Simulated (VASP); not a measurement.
Input of a VASP 6.6.1 run:

INCAR

```
PREC = Accurate
ENCUT = 500
EDIFF = 1E-6
ISMEAR = -1
SIGMA = 0.05
LREAL = F
LASPH = T
NELM = 120
ALGO = Normal
ISIF = 2
LWAVE = F
LCHARG = F
GGA = PE
NBANDS = 18
GGA_COMPAT = F
```

File KPOINTS:

```
regular mesh
0
Gamma
  16 16 8
```

File POSCAR:

```
Ta
1.0
    1.4508462525     -2.5129394233      0.0000000000
    1.4508462525      2.5129394233      0.0000000000
    0.0000000000      0.0000000000      5.1396010405
Ta
2
Direct
    0.6666666670      0.3333333330      0.2500000000
    0.3333333330      0.6666666670      0.7500000000
```

Potentials or basis: VASP PAW PBE potentials, release 64 (Ta_pv).

The run is started by

```sh
$ cat potpaw_PBE.64/Ta_pv/POTCAR > POTCAR
$ mpirun -np 1 vasp_std > vasp.out
```

Predict the band gap on the k mesh.

zero (bands 11 and 12 overlap by 2.21 eV).

Predict the pressure.

0.1 GPa.

Stress tensor (GPa, compression positive):
```
 0.13  0.00  0.00
 0.00  0.13  0.00
 0.00  0.00 -0.07
```

Caveat: spin-orbit coupling is left out, which moves the levels of the heavy elements.

The PBE single point behind this (2 atoms in its input) took 97 s of wall time on one MPI rank of Intel Xeon 8259CL. The host was shared with other jobs.
